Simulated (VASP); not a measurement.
# SnO2 (Pnnm) in VASP: notebook

SnO2 is run at these levels: PBEsol; tasks: single point.

Everything below comes from runs of VASP 6.6.1. Logs are shortened: lines on timing, memory, paths and dates and some standing lists are left out, and cuts for length are marked.

**1. The cell of the first run**

It takes space group Pnnm (No. 58, orthorhombic). The conventional cell has a = 4.650 Å, b = 4.650 Å, c = 3.131 Å, α = 90.00°, β = 90.00°, γ = 90.00°. Within 2.8 Å of Sn (site symmetry 2/m) lie 6 O at 2.10 Å. Within 3.2 Å of O (site symmetry m) lie 4 Sn at 2.10 to 2.99 Å and 12 O at 2.25 to 3.13 Å.

**2. Single point, PBEsol (atoms displaced along a vibrational mode, the cell strained)**

INCAR reads:

```
ALGO     = Normal         # electronic algorithm
EDIFF    = 1E-6           # SCF threshold, eV
ENCUT    = 520            # plane-wave cutoff, eV
GGA      = PS             # functional
ISIF     = 2              # what is computed and relaxed
ISMEAR   = 0              # smearing method
LASPH    = T              # aspherical terms in the spheres
LCHARG   = T              # write CHGCAR
LELF     = T              # ELF
LREAL    = F              # projectors in reciprocal space
LVHAR    = T            
LWAVE    = F              # write WAVECAR
NBANDS   = 35             # bands
NELM     = 100            # most SCF steps
PREC     = Accurate       # precision mode
SIGMA    = 0.05           # smearing width, eV
```

KPOINTS reads:

```
k-points
0
Gamma
  6 6 8
```

POSCAR reads:

```
SnO2
1.0
    4.6495062336      0.0000000000      0.0000000000
    0.0000000000      4.6495062336      0.0000000000
    0.0000000000      0.0000000000      3.1310849569
Sn O
2 4
Direct
    0.0000000000      0.0000000000      0.0000000000
    0.5000000000      0.5000000000      0.5000000000
    0.2176265853      0.3949695495      0.0000000000
    0.2823734147      0.8949695495      0.5000000000
    0.7823734147      0.6050304505      0.0000000000
    0.7176265853      0.1050304505      0.5000000000
```

Potentials or basis: VASP PAW PBE potentials, release 64 (Sn_d, O).

Launch:

```sh
$ cat potpaw_PBE.64/Sn_d/POTCAR potpaw_PBE.64/O/POTCAR > POTCAR
$ mpirun -np 1 vasp_std > vasp.out
```

OUTCAR:

```text
EDIFF = 1E-6
   ENCUT = 520
   GGA = PS
   ISIF = 2
   ISMEAR = 0
   LASPH = T
   LREAL = F
   NELM = 100
   PREC = Accurate

 ion  position               nearest neighbor table
   1  0.000  0.000  0.000-   3 2.10   5 2.10   4 2.10   6 2.10   4 2.10   6 2.10   2 3.64   2 3.64
                             2 3.64   2 3.64   2 3.64   2 3.64   2 3.64   2 3.64
   2  0.500  0.500  0.500-   4 2.10   6 2.10   5 2.10   3 2.10   3 2.10   5 2.10   1 3.64   1 3.64
                             1 3.64   1 3.64   1 3.64   1 3.64   1 3.64   1 3.64
   3  0.218  0.395  0.000-   1 2.10   2 2.10   2 2.10
   4  0.282  0.895  0.500-   2 2.10   1 2.10   1 2.10
   5  0.782  0.605  0.000-   1 2.10   2 2.10   2 2.10
   6  0.718  0.105  0.500-   2 2.10   1 2.10   1 2.10

  LATTYP: Found a simple tetragonal cell.
 ALAT       =     4.6495062336
 C/A-ratio  =     0.6734231120

  Lattice vectors:

 A1 = (   4.6495062336,   0.0000000000,   0.0000000000)
 A2 = (   0.0000000000,   4.6495062336,   0.0000000000)
 A3 = (   0.0000000000,   0.0000000000,   3.1310849569)

Analysis of symmetry for initial positions (statically):
=====================================================================
 Subroutine PRICEL returns:
 Original cell was already a primitive cell.

 Routine SETGRP: Setting up the symmetry group for a
 simple tetragonal supercell.

 Subroutine GETGRP returns: Found  8 space group operations
 (whereof  4 operations were pure point group operations)
 out of a pool of 16 trial point group operations.

The static configuration has the point symmetry C_2h.
 The point group associated with its full space group is D_2h.

Analysis of symmetry for dynamics (positions and initial velocities):
=====================================================================
 Subroutine PRICEL returns:
 Original cell was already a primitive cell.

 Routine SETGRP: Setting up the symmetry group for a
 simple tetragonal supercell.

 Subroutine GETGRP returns: Found  8 space group operations
 (whereof  4 operations were pure point group operations)
 out of a pool of 16 trial point group operations.

The dynamic configuration has the point symmetry C_2h.
 The point group associated with its full space group is D_2h.

 Subroutine INISYM returns: Found  8 space group operations
 (whereof  4 operations are pure point group operations),
 and found     1 'primitive' translations

----------------------------------------------------------------------------------------

                                     Primitive cell

  volume of cell :      67.6875

  direct lattice vectors                    reciprocal lattice vectors
     4.649506234  0.000000000  0.000000000     0.215076602  0.000000000  0.000000000
     0.000000000  4.649506234  0.000000000     0.000000000  0.215076602  0.000000000
     0.000000000  0.000000000  3.131084957     0.000000000  0.000000000  0.319378111

  length of vectors
     4.649506234  4.649506234  3.131084957     0.215076602  0.215076602  0.319378111

  position of ions in fractional coordinates (direct lattice)
     0.000000000  0.000000000  0.000000000
     0.500000000  0.500000000  0.500000000
     0.217626585  0.394969549  0.000000000
     0.282373415  0.894969549  0.500000000
     0.782373415  0.605030451  0.000000000
     0.717626585  0.105030451  0.500000000

  ion indices of the primitive-cell ions
   primitive index   ion index
                 1           1
                 2           2
                 3           3
                 4           4
                 5           5
                 6           6

----------------------------------------------------------------------------------------

 KPOINTS: k-points

Automatic generation of k-mesh.
 Grid dimensions read from file:
 generate k-points for:    6    6    8

 Generating k-lattice:

  Cartesian coordinates                     Fractional coordinates (reciprocal lattice)
     0.035846100  0.000000000  0.000000000     0.166666667  0.000000000  0.000000000
     0.000000000  0.035846100  0.000000000     0.000000000  0.166666667  0.000000000
     0.000000000  0.000000000  0.039922264     0.000000000  0.000000000  0.125000000

  Length of vectors
     0.035846100  0.035846100  0.039922264

  Shift w.r.t. Gamma in fractional coordinates (k-lattice)
     0.000000000  0.000000000  0.000000000

 Subroutine IBZKPT returns following result:
 ===========================================

 Found     80 irreducible k-points:

 Following reciprocal coordinates:
            Coordinates               Weight
  0.000000  0.000000  0.000000      1.000000
  0.166667  0.000000  0.000000      2.000000
  0.000000  0.166667  0.000000      2.000000
  0.333333  0.000000  0.000000      2.000000
  0.000000  0.333333  0.000000      2.000000
  0.500000  0.000000  0.000000      1.000000
[... 16 lines left out ...]
  0.000000  0.500000  0.125000      2.000000
  0.166667  0.166667  0.125000      8.000000
 [... further k-points ...]
   k-points           NKPTS =     80   k-points in BZ     NKDIM =     80   number of bands    NBANDS=     35
   number of dos      NEDOS =    301   number of ions     NIONS =      6
   total plane-waves  NPLWV =  31104
   dimension x,y,z NGX =    36 NGY =   36 NGZ =   24
   dimension x,y,z NGXF=    72 NGYF=   72 NGZF=   48
   ions per type =               2   4
   NGX,Y,Z   is equivalent  to a cutoff of  12.87, 12.87, 12.74 a.u.
   NGXF,Y,Z  is equivalent  to a cutoff of  25.74, 25.74, 25.49 a.u.
 SYSTEM =  unknown system
   PREC   = accura    normal or accurate (medium, high low for compatibility)
   ISTART =      0    job   : 0-new  1-cont  2-samecut
   ICHARG =      2    charge: 1-file 2-atom 10-const
   ISPIN  =      1    spin polarized calculation?
   LNONCOLLINEAR =      F non collinear calculations
   LSORBIT =      F    spin-orbit coupling
   LASPH  =      T    aspherical Exc in radial PAW
   ENCUT  =  520.0 eV  38.22 Ry    6.18 a.u.   8.65  8.65  5.82*2*pi/ulx,y,z
   NELM   =    100;   NELMIN=  2; NELMDL= -5     # of ELM steps
   EDIFF  = 0.1E-05   stopping-criterion for ELM
   LREAL  =      F    real-space projection
   EDIFFG = 0.1E-04   stopping-criterion for IOM
   NSW    =      0    number of steps for IOM
   IBRION =     -1    ionic relax: 0-MD 1-quasi-New 2-CG
   NFREE  =      0    steps in history (QN), initial steepest desc. (CG)
   ISIF   =      2    stress and relaxation
   ISYM   =      2    0-nonsym 1-usesym 2-fastsym
   POTIM  = 0.5000    time-step for ionic-motion
   TEBEG  =    0.0;   TEEND  =   0.0 temperature during run
   PSTRESS=    0.0 pullay stress
   NELECT =      52.0000    total number of electrons
   NUPDOWN=      -1.0000    fix difference up-down
   EMIN   =  10.00;   EMAX   =-10.00  energy-range for DOS
   EFERMI =   0.00;   METHOD = LEGACY
   ISMEAR =     0;   SIGMA  =   0.05  broadening in eV -4-tet -1-fermi 0-gaus
   EFERMI_NEDOS =   21; number of points for ismear=-14 and -15
   IALGO  =     38    algorithm
   IMIX   =      4    mixing-type and parameters
     AMIX     =   0.40;   BMIX     =  1.00
     AMIX_MAG =   1.60;   BMIX_MAG =  1.00
  volume/ion in A,a.u.               =      11.28        76.13
  Fermi-wavevector in a.u.,A,eV,Ry     =   1.499362  2.833383 30.587064  2.248086
  Thomas-Fermi vector in A             =   2.611001
   LORBIT       =      0    0 simple, 1 ext, 2 COOP (PROOUT), +10 PAW based schemes
   GGA     = PS    functional components
   LHFCALC =     F    Hartree Fock is set to
   AEXX    =    0.0000 exact exchange contribution
   IVDW    =     0    specifies the selected vdW correction
   LEPSILON=     F    determine dielectric tensor
   LRPA    =     F    only Hartree local field effects (RPA)
 non-spin polarized calculation
 Gauss-broadening in eV      SIGMA  =   0.05
  energy-cutoff  :      520.00
  volume of cell :       67.69
 maximum number of plane-waves:      1848
 NGX is ok and might be reduce to    36

 number of electron      51.9999967 magnetization

 Free energy of the ion-electron system (eV)
  ---------------------------------------------------
  ext. energy  EPLUGINS =         0.00000000
  ---------------------------------------------------
  free energy    TOTEN  =       -38.28888524 eV

  energy without entropy =      -38.28888524  energy(sigma->0) =      -38.28888524

 E-fermi :   7.4404     XC(G=0): -11.9783

 val. band max:        7.2102948240   @ k =   0.0000   0.5000   0.5000
 cond. band min:       8.0628948431   @ k =   0.0000   0.0000   0.0000
 fundamental gap:      0.8526000191
 Fermi energy:         7.4403996125

 k-point     1 :       0.0000    0.0000    0.0000
  band No.  band energies     occupation
      1     -14.1061      2.00000
      2     -13.3663      2.00000
      3     -13.1926      2.00000
      4     -13.1206      2.00000
      5     -13.0896      2.00000
      6     -13.0579      2.00000
[... 27 lines left out ...]
     34      18.8101      0.00000
     35      19.7123      0.00000

 k-point     2 :       0.1667    0.0000    0.0000
  band No.  band energies     occupation
      1     -14.0583      2.00000
      2     -13.4008      2.00000
      3     -13.1886      2.00000
      4     -13.1171      2.00000
      5     -13.0895      2.00000
      6     -13.0741      2.00000
[... 27 lines left out ...]
     34      18.3852      0.00000
     35      20.4386      0.00000

 k-point     3 :       0.0000    0.1667    0.0000
  band No.  band energies     occupation
      1     -14.0610      2.00000
      2     -13.4073      2.00000
      3     -13.1907      2.00000
      4     -13.1165      2.00000
      5     -13.0893      2.00000
      6     -13.0720      2.00000
[... 27 lines left out ...]
     34      18.6153      0.00000
     35      20.0122      0.00000

 k-point     4 :       0.3333    0.0000    0.0000
  band No.  band energies     occupation
      1     -13.9232      2.00000
      2     -13.5290      2.00000
      3     -13.1774      2.00000
      4     -13.1287      2.00000
      5     -13.1082      2.00000
      6     -13.0913      2.00000
[... 27 lines left out ...]
     34      18.7273      0.00000
     35      19.7250      0.00000

 k-point     5 :       0.0000    0.3333    0.0000
  band No.  band energies     occupation
      1     -13.9325      2.00000
      2     -13.5441      2.00000
      3     -13.1837      2.00000
      4     -13.1312      2.00000
      5     -13.1064      2.00000
      6     -13.0901      2.00000
[... 638 lines left out ...]
 k-point    22 :       0.5000    0.0000    0.1250
  band No.  band energies     occupation
      1     -13.7131      2.00000
      2     -13.7131      2.00000
      3     -13.2409      2.00000
      4     -13.2409      2.00000
      5     -13.1011      2.00000
      6     -13.1011      2.00000
[... 27 lines left out ...]
     34      18.4319      0.00000
     35      20.2038      0.00000

 k-point    23 :       0.0000    0.5000    0.1250
  band No.  band energies     occupation
      1     -13.7033      2.00000
      2     -13.7033      2.00000
      3     -13.2539      2.00000
      4     -13.2539      2.00000
      5     -13.0935      2.00000
      6     -13.0935      2.00000
[... 27 lines left out ...]
     34      18.1309      0.00000
     35      19.2699      0.00000

 k-point    24 :       0.1667    0.1667    0.1250
  band No.  band energies     occupation
      1     -13.9597      2.00000
      2     -13.4124      2.00000
      3     -13.2500      2.00000
      4     -13.2314      2.00000
      5     -13.1522      2.00000
      6     -13.0523      2.00000
[... 27 lines left out ...]
     34      18.1288      0.00000
     35      19.6572      0.00000

 [... further k-points ...]

------------------------ aborting loop because EDIFF is reached ----------------------------------------

  FORCE on cell =-STRESS in cart. coord.  units (eV):
  Direction    XX          YY          ZZ          XY          YZ          ZX
  --------------------------------------------------------------------------------------
  -------------------------------------------------------------------------------------
  Total        3.8718519      1.8447345      1.3374193     -0.0000000      0.0000000      0.0000000
  in kB       91.6475362     43.6652480     31.6569921     -0.0000000      0.0000000      0.0000000
  external PRESSURE =      55.6565921 kB  Pullay stress =       0.0000000 kB

 VOLUME and BASIS-vectors are now :
 -----------------------------------------------------------------------------
  energy-cutoff  :      520.00
  volume of cell :       67.69
      direct lattice vectors                 reciprocal lattice vectors
     4.649506234  0.000000000  0.000000000     0.215076602  0.000000000  0.000000000
     0.000000000  4.649506234  0.000000000     0.000000000  0.215076602  0.000000000
     0.000000000  0.000000000  3.131084957     0.000000000  0.000000000  0.319378111

 POSITION                                       TOTAL-FORCE (eV/Angst)
 -----------------------------------------------------------------------------------
      0.00000      0.00000      0.00000        -0.000000      0.000000      0.000000
      2.32475      2.32475      1.56554        -0.000000      0.000000      0.000000
      1.01186      1.83641      0.00000         2.116037     -0.804714     -0.000000
      1.31290      4.16117      1.56554        -2.116037     -0.804714      0.000000
      3.63765      2.81309      0.00000        -2.116037      0.804714      0.000000
      3.33661      0.48834      1.56554         2.116037      0.804714     -0.000000
 -----------------------------------------------------------------------------------
    total drift:                                0.000000      0.000000      0.000000

  FREE ENERGIE OF THE ION-ELECTRON SYSTEM (eV)
  ---------------------------------------------------
  free  energy   TOTEN  =       -38.2888852405 eV

  energy  without entropy=      -38.2888852405  energy(sigma->0) =      -38.28888524
```

It took 2.3 min on 1 thread of Intel Xeon Platinum 8259CL at 2.50GHz (Skylake/Cascade Lake), shared host; peak memory 0.27 GiB.

What came out:

```yaml
Free_energy: -38.2889 eV
Pressure: 5.6 GPa
Largest_force: 2.264 eV/Å
Band_gap_on_the_k_mesh: 0.85 eV (least direct gap 0.90 eV)
```

Forces on the atoms (eV/Å):
```
Sn   0.000  0.000  0.000
Sn   0.000  0.000  0.000
O    2.116 -0.805  0.000
O   -2.116 -0.805  0.000
O   -2.116  0.805  0.000
O    2.116  0.805  0.000
```

Stress tensor (GPa, compression positive):
```
9.16 0.00 0.00
0.00 4.37 0.00
0.00 0.00 3.17
```

Levels at points of the mesh, in eV from the valence-band top:
| k point | band 24 | band 25 | band 26 | band 27 | band 28 | band 29 |
| --- | --- | --- | --- | --- | --- | --- |
| (0.00, 0.00, 0.00) | -0.98 | -0.35 | -0.05 | 0.85 | 4.90 | 6.27 |
| (0.50, 0.00, 0.00) | -1.47 | -0.72 | -0.72 | 3.21 | 3.21 | 5.70 |
| (0.00, 0.50, 0.00) | -1.26 | -0.54 | -0.54 | 3.95 | 3.95 | 7.61 |
| (0.50, 0.50, 0.00) | -1.78 | -0.49 | -0.49 | 4.44 | 4.44 | 6.15 |
| (0.00, 0.00, 0.50) | -2.30 | -0.16 | -0.16 | 4.62 | 4.62 | 8.16 |
| (0.50, 0.00, 0.50) | -1.82 | -0.83 | -0.83 | 5.24 | 5.24 | 7.48 |
| (0.00, 0.50, 0.50) | -1.54 | 0.00 | 0.00 | 4.73 | 4.73 | 6.18 |
| (0.50, 0.50, 0.50) | -1.86 | -0.58 | -0.58 | 4.23 | 4.23 | 8.18 |

Caveat: the cell differs from its parent crystal (atoms displaced along a vibrational mode, the cell strained); the stress differs along the axes, from 3 to 9 GPa; the PAW data sets were made with another functional, which shifts forces and pressure a little; spin-orbit coupling is left out, which moves the levels of the heavy elements. A k mesh can miss the band edges.

**3. Single point, PBEsol (atoms displaced along a vibrational mode, the cell strained)**

INCAR reads:

```
PREC = Accurate
ENCUT = 520
EDIFF = 1E-7
ISMEAR = 0
SIGMA = 0.05
LREAL = F
LASPH = T
NELM = 100
ALGO = Normal
ISIF = 2
LWAVE = F
LCHARG = T
GGA = PS
LELF = T
LVHAR = T
NBANDS = 35
```

KPOINTS reads:

```
Automatic mesh
0
Gamma
  6 6 8
```

POSCAR reads:

```
SnO2
1.0
    4.6495062336      0.0000000000      0.0000000000
    0.0000000000      4.6495062336      0.0000000000
    0.0000000000      0.0000000000      3.1310849569
Sn O
2 4
Direct
    0.0000000000      0.0000000000      0.0000000000
    0.5000000000      0.5000000000      0.5000000000
    0.2767458494      0.3358502854      0.0000000000
    0.2232541506      0.8358502854      0.5000000000
    0.7232541506      0.6641497146      0.0000000000
    0.7767458494      0.1641497146      0.5000000000
```

Potentials or basis: VASP PAW PBE potentials, release 64 (Sn_d, O).

Launch:

```sh
$ cat potpaw_PBE.64/Sn_d/POTCAR potpaw_PBE.64/O/POTCAR > POTCAR
$ mpirun -np 1 vasp_std > vasp.out
```

Run time: 2.7 min. Hardware: 1 thread of Intel Xeon Platinum 8259CL at 2.50GHz (Skylake/Cascade Lake), shared host; peak memory 0.27 GiB.

It converged, with:

```yaml
Free_energy: -39.3624 eV
Pressure: 16.7 GPa
Largest_force: 0.185 eV/Å
Band_gap_on_the_k_mesh: 1.96 eV
```

Forces on the atoms (eV/Å):
```
Sn   0.000  0.000  0.000
Sn   0.000  0.000  0.000
O   -0.123 -0.139  0.000
O    0.123 -0.139  0.000
O    0.123  0.139  0.000
O   -0.123  0.139  0.000
```

Stress tensor (GPa, compression positive):
```
14.18  0.00  0.00
 0.00 15.79  0.00
 0.00  0.00 20.03
```

Levels at points of the mesh, in eV from the valence-band top:
```csv
k point,band 24,band 25,band 26,band 27,band 28,band 29
"(0.00, 0.00, 0.00)",-0.63,-0.49,0.00,1.96,6.60,6.62
"(0.50, 0.00, 0.00)",-0.97,-0.25,-0.25,4.83,4.83,6.89
"(0.00, 0.50, 0.00)",-0.97,-0.58,-0.58,5.19,5.19,7.94
"(0.50, 0.50, 0.00)",-1.11,-0.68,-0.68,5.53,5.53,7.83
"(0.00, 0.00, 0.50)",-1.66,-0.97,-0.97,6.79,6.79,10.03
"(0.50, 0.00, 0.50)",-0.84,-0.66,-0.66,7.17,7.17,8.65
"(0.00, 0.50, 0.50)",-1.21,-0.35,-0.35,6.96,6.96,8.22
"(0.50, 0.50, 0.50)",-0.88,-0.60,-0.60,5.43,5.43,9.20
```

Caveat: the cell differs from its parent crystal (atoms displaced along a vibrational mode, the cell strained); the stress differs along the axes, from 14 to 20 GPa; the PAW data sets were made with another functional, which shifts forces and pressure a little; spin-orbit coupling is left out, which moves the levels of the heavy elements.

(Part 1 of 2 ends here.)
